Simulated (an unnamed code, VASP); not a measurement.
**CdS: VASP beside the unnamed code**

POSCAR

```
CdS
1.0
    4.2611695877      0.0000000000      0.0000000000
   -2.1305847939      3.6902811128      0.0000000000
    0.0000000000      0.0000000000      5.8041729400
Cd S
1 1
Direct
    0.0000000000      0.0000000000      0.4426919200
    0.6666666667      0.3333333333      0.4343080800
```

Contents of INCAR.step1:

```
ALGO     = Normal         # electronic algorithm
EDIFF    = 1E-5           # SCF threshold, eV
ENCUT    = 520            # plane-wave cutoff, eV
GGA      = PE             # functional
ISIF     = 2              # what is computed and relaxed
ISMEAR   = -1             # smearing method
LASPH    = True           # aspherical terms in the spheres
LCHARG   = False          # write CHGCAR
LREAL    = False          # projectors in reciprocal space
LWAVE    = True           # write WAVECAR
NBANDS   = 16             # bands
NELM     = 100            # most SCF steps
PREC     = Accurate       # precision mode
SIGMA    = 0.05           # smearing width, eV
```

Contents of INCAR.step2:

```
AEXX     = 0.25           # exact-exchange fraction
ALGO     = Normal         # electronic algorithm
EDIFF    = 1E-7           # SCF threshold, eV
ENCUT    = 520            # plane-wave cutoff, eV
GGA      = PE             # functional
HFSCREEN = 0.3            # screening, 1/A
ISIF     = 2              # what is computed and relaxed
ISMEAR   = -1             # smearing method
ISTART   = 1            
LASPH    = True           # aspherical terms in the spheres
LCHARG   = False          # write CHGCAR
LHFCALC  = True           # exact exchange
LREAL    = False          # projectors in reciprocal space
LWAVE    = False          # write WAVECAR
NBANDS   = 16             # bands
NELM     = 100            # most SCF steps
PREC     = Accurate       # precision mode
PRECFOCK = Normal       
SIGMA    = 0.05           # smearing width, eV
```

The input KPOINTS:

```
k-points
0
Gamma
  4 4 3
```

File input:

```
crystal:
  lattice:
    - [4.2611695877, 0.0, 0.0]
    - [-2.1305847939, 3.6902811128, 0.0]
    - [0.0, 0.0, 5.80417294]
  atoms:
    - { symbol: Cd, position: [0.0, 0.0, 0.44269192] }
    - { symbol: S, position: [0.6666666667, 0.3333333333, 0.43430808] }
hamiltonian:
  xc: { exchange: pbe, correlation: pbe, exx: { coeff: 0.25, omega: 0.3 } }
  pseudopotentials: { kind: paw }
kpoints:
  mp_grid: { grid: [4, 4, 3] }
  band_path:
    path:
      - [[0.0, 0.0, 0.0], [0.5, 0.0, 0.0], [0.3333333333, 0.3333333333, 0.0], [0.0, 0.0, 0.0], [0.0, 0.0, 0.5], [0.5, 0.0, 0.5], [0.3333333333, 0.3333333333, 0.5], [0.0, 0.0, 0.5]]
      - [[0.5, 0.0, 0.5], [0.5, 0.0, 0.0]]
      - [[0.3333333333, 0.3333333333, 0.0], [0.3333333333, 0.3333333333, 0.5]]
    npoints: 4
scf:
  occupations: { method: fermi_dirac, width: 0.05 }
  n_extra_bands: 6
output:
  forces: true
  stress: true
  eigenvalues: true
  fatbands: false
```

Alike in both runs: functional PBE-based screened hybrid with 25 % exact exchange with a share of 0.25 of exact exchange and HFSCREEN = 0.3; k mesh 4 × 4 × 3; occupations fermi-dirac, width 0.05 eV; no spin polarisation.

|  | VASP | unnamed code |
| --- | --- | --- |
| version | VASP 6.6.1 | unnamed code |
| potentials or method | VASP PAW PBE potentials, release 64 (Cd, S) | unnamed-code PAW |
| plane-wave cutoff (eV) | 520 | 420 |
| valence electrons in the cell | 18 | 26 |
| task | single point | band structure |

|  | VASP | unnamed code | unnamed code less VASP |
| --- | --- | --- | --- |
| gap on the k mesh at the Fermi level (eV) | 2.29 | 2.28 | -0.002 |
| least direct gap on the mesh (eV) | 2.29 | 2.29 | -0.002 |
| pressure (GPa) | -0.5 | -0.7 | -0.17 |
| traceless stress, the component that is largest in VASP (GPa) | 0.50 | 0.67 | +0.173 |
| rms of the force components (eV/Å) | 0.008 | 0.009 | +0.0016 |

VASP's potentials were made for PBE, not for PBE-based screened hybrid with 25 % exact exchange. Atom by atom the forces differ by 0.002 eV/Å (rms over components). The functional is the same, so the differences come from potentials, cutoffs and numerics. VASP's potentials hold 18 valence electrons a cell and the unnamed code's 26, so a difference there can come from the potentials and not from the codes.

The k mesh is coarse, so the values compare programs but aren't converged.

Time and hardware:

|  | VASP | unnamed code |
| --- | --- | --- |
| wall time | not given | 18 s |
| run on | 1 core | 2 threads |
| processor | AMD EPYC 7R13 (Zen 3) | AMD EPYC 7R13 (Zen 3) |
| GPUs | none | 1 NVIDIA H100 GPU |
| launch command | `mpirun -np 1 vasp_std > vasp.out` | not recorded |

Each run was timed once on a shared host, so it is rough. A time includes anything else that the run computed. The unnamed code was a development build.
